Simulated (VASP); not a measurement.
# InAs (F-43m) in VASP: a series of runs

Runs on InAs. Level: PBE. Tasks: single point.

Program: VASP 6.6.1. These are calculated values, not measurements. Logs are shortened: lines on timing, memory, paths and dates and some standing lists are left out, and cuts for length are marked.

## Step 1: The cell of the first run

It takes space group F-43m (No. 216, cubic). Conventional cell: a = 6.109 Å, b = 6.109 Å, c = 6.109 Å, α = 90.00°, β = 90.00°, γ = 90.00°. Within 3.5 Å of In (site symmetry -43m) lie 4 As at 2.65 Å. Within 3.5 Å of As (site symmetry -43m) lie 4 In at 2.65 Å.

## Step 2: Single point, PBE, collinear spin, zero start

Contents of INCAR:

```
  PREC = Accurate
  ENCUT = 500
  EDIFF = 1E-6
  ISMEAR = -1
  SIGMA = 0.02
  LREAL = False
  LASPH = True
  NELM = 200
  ALGO = Normal
  ISIF = 2
  LWAVE = False
  LCHARG = False
  ISPIN = 2
  MAGMOM = 0 0
  LORBIT = 11
  GGA = PE
  NBANDS = 20
  GGA_COMPAT = False
```

Contents of KPOINTS:

```
regular mesh
0
Gamma
  6 6 6
```

Contents of POSCAR:

```
InAs
1.0
    0.0000000000      3.0545915928      3.0545915928
    3.0545915928      0.0000000000      3.0545915928
    3.0545915928      3.0545915928      0.0000000000
In As
1 1
Direct
    0.0000000000      0.0000000000      0.0000000000
    0.2500000000      0.2500000000      0.2500000000
```

Potentials or basis: VASP PAW PBE potentials, release 64 (In_d, As).

On the command line:

```sh
> cat potpaw_PBE.64/In_d/POTCAR potpaw_PBE.64/As/POTCAR > POTCAR
> mpirun -np 1 vasp_std > vasp.out
```

OUTCAR:

```text
PREC = Accurate
   ENCUT = 500
   EDIFF = 1E-6
   ISMEAR = -1
   LREAL = False
   LASPH = True
   NELM = 200
   ISIF = 2
   ISPIN = 2
   LORBIT = 11
   GGA = PE

 ion  position               nearest neighbor table
   1  0.000  0.000  0.000-   2 2.65   2 2.65   2 2.65   2 2.65
   2  0.250  0.250  0.250-   1 2.65   1 2.65   1 2.65   1 2.65

  LATTYP: Found a face centered cubic cell.
 ALAT       =     6.1091831856

  Lattice vectors:

 A1 = (   0.0000000000,   3.0545915928,   3.0545915928)
 A2 = (   3.0545915928,   0.0000000000,   3.0545915928)
 A3 = (   3.0545915928,   3.0545915928,   0.0000000000)

Analysis of symmetry for initial positions (statically):
=====================================================================
 Subroutine PRICEL returns:
 Original cell was already a primitive cell.

 Routine SETGRP: Setting up the symmetry group for a
 face centered cubic supercell.

 Subroutine GETGRP returns: Found 24 space group operations
 (whereof 24 operations were pure point group operations)
 out of a pool of 48 trial point group operations.

The static configuration has the point symmetry T_d .

Analysis of symmetry for dynamics (positions and initial velocities):
=====================================================================
 Subroutine PRICEL returns:
 Original cell was already a primitive cell.

 Routine SETGRP: Setting up the symmetry group for a
 face centered cubic supercell.

 Subroutine GETGRP returns: Found 24 space group operations
 (whereof 24 operations were pure point group operations)
 out of a pool of 48 trial point group operations.

The dynamic configuration has the point symmetry T_d .

Analysis of structural, dynamic, and magnetic symmetry:
=====================================================================
 Subroutine PRICEL returns:
 Original cell was already a primitive cell.

 Routine SETGRP: Setting up the symmetry group for a
 face centered cubic supercell.

 Subroutine GETGRP returns: Found 24 space group operations
 (whereof 24 operations were pure point group operations)
 out of a pool of 48 trial point group operations.

The overall configuration has the point symmetry T_d .

 Subroutine INISYM returns: Found 24 space group operations
 (whereof 24 operations are pure point group operations),
 and found     1 'primitive' translations

----------------------------------------------------------------------------------------

                                     Primitive cell

  volume of cell :      57.0019

  direct lattice vectors                    reciprocal lattice vectors
     0.000000000  3.054591593  3.054591593    -0.163688004  0.163688004  0.163688004
     3.054591593  0.000000000  3.054591593     0.163688004 -0.163688004  0.163688004
     3.054591593  3.054591593  0.000000000     0.163688004  0.163688004 -0.163688004

  length of vectors
     4.319844858  4.319844858  4.319844858     0.283515939  0.283515939  0.283515939

  position of ions in fractional coordinates (direct lattice)
     0.000000000  0.000000000  0.000000000
     0.250000000  0.250000000  0.250000000

  ion indices of the primitive-cell ions
   primitive index   ion index
                 1           1
                 2           2

----------------------------------------------------------------------------------------

 KPOINTS: regular mesh

Automatic generation of k-mesh.
 Grid dimensions read from file:
 generate k-points for:    6    6    6

 Generating k-lattice:

  Cartesian coordinates                     Fractional coordinates (reciprocal lattice)
    -0.027281334  0.027281334  0.027281334     0.166666667  0.000000000  0.000000000
     0.027281334 -0.027281334  0.027281334     0.000000000  0.166666667  0.000000000
     0.027281334  0.027281334 -0.027281334     0.000000000  0.000000000  0.166666667

  Length of vectors
     0.047252657  0.047252657  0.047252657

  Shift w.r.t. Gamma in fractional coordinates (k-lattice)
     0.000000000  0.000000000  0.000000000

 Subroutine IBZKPT returns following result:
 ===========================================

 Found     16 irreducible k-points:

 Following reciprocal coordinates:
            Coordinates               Weight
  0.000000  0.000000  0.000000      1.000000
  0.166667  0.000000  0.000000      8.000000
  0.333333  0.000000  0.000000      8.000000
  0.500000  0.000000  0.000000      4.000000
  0.166667  0.166667  0.000000      6.000000
  0.333333  0.166667  0.000000     24.000000
[... 8 lines left out ...]
 -0.333333  0.333333  0.166667     24.000000
 -0.333333  0.500000  0.166667     12.000000
   k-points           NKPTS =     16   k-points in BZ     NKDIM =     16   number of bands    NBANDS=     20
   number of dos      NEDOS =    301   number of ions     NIONS =      2
   total plane-waves  NPLWV =  32768
   dimension x,y,z NGX =    32 NGY =   32 NGZ =   32
   dimension x,y,z NGXF=    64 NGYF=   64 NGZF=   64
   ions per type =               1   1
   NGX,Y,Z   is equivalent  to a cutoff of  12.31, 12.31, 12.31 a.u.
   NGXF,Y,Z  is equivalent  to a cutoff of  24.63, 24.63, 24.63 a.u.
 SYSTEM =  unknown system
   PREC   = accura    normal or accurate (medium, high low for compatibility)
   ISTART =      0    job   : 0-new  1-cont  2-samecut
   ICHARG =      2    charge: 1-file 2-atom 10-const
   ISPIN  =      2    spin polarized calculation?
   LNONCOLLINEAR =      F non collinear calculations
   LSORBIT =      F    spin-orbit coupling
   LASPH  =      T    aspherical Exc in radial PAW
   ENCUT  =  500.0 eV  36.75 Ry    6.06 a.u.   7.88  7.88  7.88*2*pi/ulx,y,z
   NELM   =    200;   NELMIN=  2; NELMDL= -5     # of ELM steps
   EDIFF  = 0.1E-05   stopping-criterion for ELM
   LREAL  =      F    real-space projection
   EDIFFG = 0.1E-04   stopping-criterion for IOM
   NSW    =      0    number of steps for IOM
   IBRION =     -1    ionic relax: 0-MD 1-quasi-New 2-CG
   NFREE  =      0    steps in history (QN), initial steepest desc. (CG)
   ISIF   =      2    stress and relaxation
   ISYM   =      2    0-nonsym 1-usesym 2-fastsym
   POTIM  = 0.5000    time-step for ionic-motion
   TEBEG  =    0.0;   TEEND  =   0.0 temperature during run
   PSTRESS=    0.0 pullay stress
   NELECT =      18.0000    total number of electrons
   NUPDOWN=      -1.0000    fix difference up-down
   EMIN   =  10.00;   EMAX   =-10.00  energy-range for DOS
   EFERMI =   0.00;   METHOD = LEGACY
   ISMEAR =    -1;   SIGMA  =   0.02  broadening in eV -4-tet -1-fermi 0-gaus
   EFERMI_NEDOS =   21; number of points for ismear=-14 and -15
   IALGO  =     38    algorithm
   IMIX   =      4    mixing-type and parameters
     AMIX     =   0.40;   BMIX     =  1.00
     AMIX_MAG =   1.60;   BMIX_MAG =  1.00
  volume/ion in A,a.u.               =      28.50       192.33
  Fermi-wavevector in a.u.,A,eV,Ry     =   1.114814  2.106693 16.909468  1.242811
  Thomas-Fermi vector in A             =   2.251413
   LORBIT       =     11    0 simple, 1 ext, 2 COOP (PROOUT), +10 PAW based schemes
   GGA     = PE    functional components
   LHFCALC =     F    Hartree Fock is set to
   AEXX    =    0.0000 exact exchange contribution
   IVDW    =     0    specifies the selected vdW correction
   LEPSILON=     F    determine dielectric tensor
   LRPA    =     F    only Hartree local field effects (RPA)
 spin polarized calculation
  energy-cutoff  :      500.00
  volume of cell :       57.00
 maximum number of plane-waves:      1464
   NGX = 15   NGY = 15   NGZ = 15

 number of electron      17.9999996 magnetization       0.0000050

 number of electron      17.9999996 magnetization      -0.0000003

 Free energy of the ion-electron system (eV)
  ---------------------------------------------------
  ext. energy  EPLUGINS =         0.00000000
  ---------------------------------------------------
  free energy    TOTEN  =        -7.68732093 eV

  energy without entropy =       -7.68696731  energy(sigma->0) =       -7.68714412

 E-fermi :   4.2227     XC(G=0):  -8.9561

 val. band max:        4.2088007994   @ k =   0.0000   0.0000   0.0000
 cond. band min:       5.0965501079   @ k =   0.5000   0.0000   0.0000
 fundamental gap:      0.8877493085
 Fermi energy:         4.2226631649

 spin component 1

 k-point     1 :       0.0000    0.0000    0.0000
  band No.  band energies     occupation
      1     -10.1303      1.00000
      2     -10.1303      1.00000
      3     -10.1303      1.00000
      4     -10.0171      1.00000
      5     -10.0171      1.00000
      6      -7.4582      1.00000
[... 12 lines left out ...]
     19      14.6003      0.00000
     20      17.0559      0.00000

 k-point     2 :       0.1667    0.0000    0.0000
  band No.  band energies     occupation
      1     -10.1594      1.00000
      2     -10.1215      1.00000
      3     -10.1215      1.00000
      4     -10.0170      1.00000
      5     -10.0170      1.00000
      6      -7.1916      1.00000
[... 12 lines left out ...]
     19      16.6965      0.00000
     20      19.0261      0.00000

 k-point     3 :       0.3333    0.0000    0.0000
  band No.  band energies     occupation
      1     -10.2133      1.00000
      2     -10.1071      1.00000
      3     -10.1071      1.00000
      4     -10.0135      1.00000
      5     -10.0135      1.00000
      6      -6.5312      1.00000
[... 12 lines left out ...]
     19      18.9082      0.00000
     20      19.4391      0.00000

 k-point     4 :       0.5000    0.0000    0.0000
  band No.  band energies     occupation
      1     -10.2384      1.00000
      2     -10.1019      1.00000
      3     -10.1019      1.00000
      4     -10.0097      1.00000
      5     -10.0097      1.00000
      6      -6.0813      1.00000
[... 242 lines left out ...]
     19      18.8580      0.00000
     20      19.9993      0.00000

 k-point    15 :      -0.3333    0.3333    0.1667
  band No.  band energies     occupation
      1     -10.2621      1.00000
      2     -10.0902      1.00000
      3     -10.0721      1.00000
      4     -10.0266      1.00000
      5     -10.0100      1.00000
      6      -5.6879      1.00000
[... 12 lines left out ...]
     19      19.2259      0.00000
     20      19.8825      0.00000

 k-point    16 :      -0.3333    0.5000    0.1667
  band No.  band energies     occupation
      1     -10.2771      1.00000
      2     -10.0782      1.00000
      3     -10.0625      1.00000
      4     -10.0363      1.00000
      5     -10.0048      1.00000
      6      -5.5386      1.00000
[... 12 lines left out ...]
     19      19.7260      0.00000
     20      20.4045      0.00000
 Fermi energy:         4.2226631649

 spin component 2

 k-point     1 :       0.0000    0.0000    0.0000
  band No.  band energies     occupation
      1     -10.1303      1.00000
      2     -10.1303      1.00000
      3     -10.1303      1.00000
      4     -10.0171      1.00000
      5     -10.0171      1.00000
      6      -7.4582      1.00000
[... 12 lines left out ...]
     19      14.6003      0.00000
     20      17.0559      0.00000

 k-point     2 :       0.1667    0.0000    0.0000
  band No.  band energies     occupation
      1     -10.1594      1.00000
      2     -10.1215      1.00000
      3     -10.1215      1.00000
      4     -10.0170      1.00000
      5     -10.0170      1.00000
      6      -7.1916      1.00000
[... 12 lines left out ...]
     19      16.6965      0.00000
     20      19.0261      0.00000

 k-point     3 :       0.3333    0.0000    0.0000
  band No.  band energies     occupation
      1     -10.2133      1.00000
      2     -10.1071      1.00000
      3     -10.1071      1.00000
      4     -10.0135      1.00000
      5     -10.0135      1.00000
      6      -6.5312      1.00000
[... 12 lines left out ...]
     19      18.9082      0.00000
     20      19.4391      0.00000

 k-point     4 :       0.5000    0.0000    0.0000
  band No.  band energies     occupation
      1     -10.2384      1.00000
      2     -10.1019      1.00000
      3     -10.1019      1.00000
      4     -10.0097      1.00000
      5     -10.0097      1.00000
      6      -6.0813      1.00000
[... 245 lines left out ...]
 k-point    15 :      -0.3333    0.3333    0.1667
  band No.  band energies     occupation
      1     -10.2621      1.00000
      2     -10.0902      1.00000
      3     -10.0721      1.00000
      4     -10.0266      1.00000
      5     -10.0100      1.00000
      6      -5.6879      1.00000
[... 12 lines left out ...]
     19      19.2259      0.00000
     20      19.8825      0.00000

 k-point    16 :      -0.3333    0.5000    0.1667
  band No.  band energies     occupation
      1     -10.2771      1.00000
      2     -10.0782      1.00000
      3     -10.0625      1.00000
      4     -10.0363      1.00000
      5     -10.0048      1.00000
      6      -5.5386      1.00000
[... 12 lines left out ...]
     19      19.7260      0.00000
     20      20.3996      0.00000

------------------------ aborting loop because EDIFF is reached ----------------------------------------

  FORCE on cell =-STRESS in cart. coord.  units (eV):
  Direction    XX          YY          ZZ          XY          YZ          ZX
  --------------------------------------------------------------------------------------
  -------------------------------------------------------------------------------------
  Total        0.7608564      0.7608564      0.7608564      0.0000000      0.0000000     -0.0000000
  in kB       21.3857173     21.3857173     21.3857173      0.0000000      0.0000000     -0.0000000
  external PRESSURE =      21.3857173 kB  Pullay stress =       0.0000000 kB

 VOLUME and BASIS-vectors are now :
 -----------------------------------------------------------------------------
  energy-cutoff  :      500.00
  volume of cell :       57.00
      direct lattice vectors                 reciprocal lattice vectors
     0.000000000  3.054591593  3.054591593    -0.163688004  0.163688004  0.163688004
     3.054591593  0.000000000  3.054591593     0.163688004 -0.163688004  0.163688004
     3.054591593  3.054591593  0.000000000     0.163688004  0.163688004 -0.163688004

 POSITION                                       TOTAL-FORCE (eV/Angst)
 -----------------------------------------------------------------------------------
      0.00000      0.00000      0.00000        -0.000000     -0.000000      0.000000
      1.52730      1.52730      1.52730         0.000000      0.000000     -0.000000
 -----------------------------------------------------------------------------------
    total drift:                               -0.000000     -0.000000      0.000000

  FREE ENERGIE OF THE ION-ELECTRON SYSTEM (eV)
  ---------------------------------------------------
  free  energy   TOTEN  =        -7.6873209339 eV

  energy  without entropy=       -7.6869673070  energy(sigma->0) =       -7.68714412

 total charge

# of ion       s       p       d       tot
------------------------------------------
    1        0.848   0.705   9.885  11.438
    2        1.221   1.555   0.020   2.796
--------------------------------------------------
tot          2.069   2.260   9.906  14.234

 magnetization (x)

# of ion       s       p       d       tot
------------------------------------------
    1        0.000   0.000   0.000   0.000
    2       -0.000   0.000  -0.000  -0.000
--------------------------------------------------
tot          0.000   0.000   0.000   0.000
```

Run time: 49 s. Hardware: 1 thread of Intel Xeon 8481C, shared host; peak memory 0.21 GiB.

What came out:

```yaml
Free_energy: -7.6873 eV
Pressure: 2.1 GPa
Band_gap_on_the_k_mesh: zero (filled and empty bands touch)
Net_moment: 0.00 μB per cell
Valence_electrons_inside_the_program's_atomic_spheres: In 11.44; As 2.80
```

Caveat: semilocal functionals underestimate gaps, and a narrow one can read as zero; spin-orbit coupling is left out, which moves the levels of the heavy elements.

[end of part 1 of 2]

The gap in the log of VASP goes by the Fermi energy; the results here count the filled bands.